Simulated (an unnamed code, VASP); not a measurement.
# SiC: VASP beside the unnamed code

```xyz
2
Lattice="0.0000 2.1645 2.1645 2.1645 0.0000 2.1645 2.1645 2.1645 0.0000" Properties=species:S:1:pos:R:3 pbc="T T T"
Si    0.0000    0.0000    0.0000
C     1.0823    1.0823    1.0823
```

Alike in both runs: task single point; functional LDA; k mesh 12 × 12 × 12; occupations gaussian, width 0.02 eV; no spin polarisation.

|  | VASP | unnamed code |
| --- | --- | --- |
| version | VASP 6.6.1 | unnamed code |
| potentials or method | VASP PAW LDA potentials, release 64 (Si, C), cutoff 600 eV | scalar-relativistic, plane waves, PAW |
| valence electrons in the cell | 8 | 8 |

```tsv
	VASP	unnamed code	unnamed code less VASP
gap on the k mesh at the Fermi level (eV)	1.29	1.30	+0.013
least direct gap on the mesh (eV)	4.52	4.54	+0.017
pressure (GPa)	0.2	0.0	-0.24
```

LDA's correlation is that of Perdew and Zunger in VASP and of Perdew and Wang (1992) in the unnamed code.

How long it took:

|  | VASP | unnamed code |
| --- | --- | --- |
| wall time | not given | 0.58 s |
| run on | 1 core | 4 threads |
| processor | Intel Xeon Platinum 8259CL (Skylake/Cascade Lake) | Intel Xeon 6975P-C (Granite Rapids) |
| launch command | `mpirun -np 1 vasp_std > vasp.out` | `dft run input.yaml --threads 4 --pin off --max-ram 10240MiB --backend cpu --events-out ev --progress --plain --runs-dir out` |

Each run was timed once on a host shared with other jobs, which can slow it. A time includes anything else that the run computed. The unnamed code was a development build. These times show the scale of the cost.
